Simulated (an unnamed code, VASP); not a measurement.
CoGe2Ru in VASP and in the unnamed code

```xyz
8
Lattice="1.8861 -6.2582 0.0000 1.8861 6.2582 0.0000 0.0000 0.0000 4.9848" Properties=species:S:1:pos:R:3 pbc="T T T"
Co    0.0000    0.0000    0.0000
Co    0.0000    0.0000    2.4924
Ge    1.8861    4.1874    3.7386
Ge    1.8861   -4.1874    1.2462
Ge    1.8861    0.7575    3.7386
Ge    1.8861   -0.7575    1.2462
Ru    1.8861    3.8394    1.2462
Ru    1.8861   -3.8394    3.7386
```

Alike in both runs: functional PBE; k mesh 10 × 10 × 8; occupations gaussian, width 0.1 eV; no spin polarisation.

The unnamed code relaxed the structure, and its values are those at the end. VASP's run is a single point on that final structure, the one shown.

|  | VASP | unnamed code |
| --- | --- | --- |
| version | VASP 6.6.1 | unnamed code |
| potentials or method | VASP PAW PBE potentials, release 64 (Co, Ge_d, Ru_pv), cutoff 520 eV | scalar-relativistic, plane waves, PAW |
| valence electrons in the cell | 102 | 122 |

```csv
,VASP,unnamed code,unnamed code less VASP
gap on the k mesh at the Fermi level (eV),none,none,-
pressure (GPa),0.0,0.0,-0.05
rms of the force components (eV/Å),0.003,0.001,-0.0023
```

A gap of «none» marks a metal or a gap that the smearing closes. VASP's potentials hold 102 valence electrons a cell and the unnamed code's 122, so a difference there can come from the potentials and not from the codes.

How long it took:

|  | VASP | unnamed code |
| --- | --- | --- |
| wall time | not given | 71 s |
| run on | 1 core | 4 threads |
| processor | virtual AMD Turin | Arm Neoverse V2 |
| launch command | `mpirun -np 1 vasp_std > vasp.out` | `dft run input.yaml --threads 4 --pin off --max-ram 8192MiB --backend cpu --events-out ev --progress --plain --runs-dir out` |

Each time is that of a single run on a host shared with other jobs, which can slow it. The unnamed code's time covers its whole relaxation, of 4 steps. The unnamed code was a development build. These times show the scale of the cost.
